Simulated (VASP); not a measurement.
Input of a VASP 6.6.1 run:

The input INCAR:

```
SYSTEM = Ga3Se
PREC = Accurate
ENCUT = 500
EDIFF = 1E-6
ISMEAR = 0
SIGMA = 0.1
LREAL = .False.
LASPH = .True.
NELM = 120
ALGO = Normal
ISIF = 2
LWAVE = .False.
LCHARG = .False.
GGA = PS
NBANDS = 30
GGA_COMPAT = .False.
```

Contents of KPOINTS:

```
regular mesh
0
Gamma
  5 5 5
  0 0 0
```

The input POSCAR:

```
Ga3Se
1.0
    4.4324650000      0.0000000000      0.0000000000
    0.0000000000      4.4324650000      0.0000000000
    0.0000000000      0.0000000000      4.4324650000
Ga Se
3 1
Direct
    0.0000000000      0.5000000000      0.5000000000
    0.5000000000      0.0000000000      0.5000000000
    0.5000000000      0.5000000000      0.0000000000
    0.0000000000      0.0000000000      0.0000000000
```

Potentials or basis: VASP PAW PBE potentials, release 64 (Ga_d, Se).

Command:

```bash
$ cat potpaw_PBE.64/Ga_d/POTCAR potpaw_PBE.64/Se/POTCAR > POTCAR
$ mpirun -np 1 vasp_std > vasp.out
```

(1) Predict the pressure.

(2) Estimate the band gap on the k mesh.

Results:

(1) -3.2 GPa.

(2) zero (an odd number of electrons rules out a gap without spin polarisation).

Caveat: the cell stands under tension; the PAW data sets were made with another functional, which shifts forces and pressure a little.

Timing: the PBEsol single point behind this (4 atoms in its input) took 23 s of wall time on one MPI rank of Intel Xeon 8481C. The host was shared, so the time is rough.
